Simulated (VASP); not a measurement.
Input of a VASP 6.6.1 run:

File INCAR:

```
ALGO = Normal
EDIFF = 1E-6
ENCUT = 600
GGA = PE
GGA_COMPAT = F
ISIF = 2
ISMEAR = 0
LASPH = T
LCHARG = F
LREAL = F
LWAVE = F
NBANDS = 35
NELM = 120
PREC = Accurate
SIGMA = 0.15
```

The input KPOINTS:

```
k-points
0
Gamma
  3 3 2
```

POSCAR

```
AlIn3N2
1.0
    3.8076664998      0.0000000000      0.0000000000
    0.0000000000      3.8076664998      0.0000000000
    0.0000000000      0.0000000000      7.0247502666
Al In N
1 3 2
Direct
    0.5000000000      0.5000000000      0.0000000000
    0.5000000000      0.0000000000      0.3598509929
    0.0000000000      0.5000000000      0.6401490071
    0.0000000000      0.0000000000      0.0000000000
    0.5000000000      0.0000000000      0.6766797324
    0.0000000000      0.5000000000      0.3233202676
```

Potentials or basis: VASP PAW PBE potentials, release 64 (Al, In_d, N).

The run is started by

```console
$ cat potpaw_PBE.64/Al/POTCAR potpaw_PBE.64/In_d/POTCAR potpaw_PBE.64/N/POTCAR > POTCAR
$ mpirun -np 1 vasp_std > vasp.out
```

Question: What does it give for the largest force?

Answer: 0.020 eV/Å.

Question: Predict the pressure.

Answer: -0.1 GPa.

Question: Predict the band gap on the k mesh.

Answer: Zero (bands 26 and 27 overlap by 0.68 eV).

Stress tensor (GPa, compression positive):
```
 0.06  0.00  0.00
 0.00  0.06  0.00
 0.00  0.00 -0.42
```

Caveat: the k points lie up to 0.55 Å⁻¹ apart, too coarse for converged energies and pressures of a metal; semilocal functionals underestimate gaps, and a narrow one can read as zero; spin-orbit coupling is left out, which moves the levels of the heavy elements.

Cost: the PBE single point behind this (6 atoms in its input) took 28 s on one MPI rank of Intel Xeon 8481C. The host was shared with other jobs.
